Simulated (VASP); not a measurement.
The system is PtS2.

```
Pt S
1.0
     3.54320    0.00000    0.00000
    -1.77160    3.06850    0.00000
     0.00000    0.00000    5.03880
Pt S
1 2
Cartesian
  0.0000 0.0000 0.0000
  0.0000 2.0457 1.1438
  1.7716 1.0228 3.8950
```

Base run:

| Property | Result |
| --- | --- |
| Program | VASP 6.6.1 |
| Functional | slater exchange, pbe correlation |
| Potentials or basis | VASP PAW PBE potentials, release 64 (Pt, S) |
| Cutoff | 500 eV |
| k mesh | 7 × 7 × 5 |
| Occupations | gaussian, width 0.1 eV |
| Spin | no spin polarisation |

Its results: band gap on the k mesh 0.69 eV (least direct gap 0.96 eV); pressure -6.9 GPa; largest force 0.219 eV/Å.

Problem. The run is repeated on the same cell with these changes: k mesh from 7 × 7 × 5 to 3 × 3 × 2. What comes out?

Solution. Band gap on the k mesh 1.05 eV (least direct gap 2.30 eV); pressure -7.5 GPa; largest force 0.086 eV/Å.

Caveats: some runs use coarse meshes; the PAW data sets were made with another functional, which shifts forces and pressure a little; spin-orbit coupling is left out, which moves the levels of the heavy elements; the cell stands under tension (at least some runs).

A k mesh can miss the band edges.

Of two timed runs behind this (inputs of 3 atoms), the shorter took 19 s of wall time and the longer 42 s, on one MPI rank of Intel Xeon Platinum 8259CL (Skylake/Cascade Lake). Launch command: `mpirun -np 1 vasp_std > vasp.out`. The hosts were shared with other jobs.
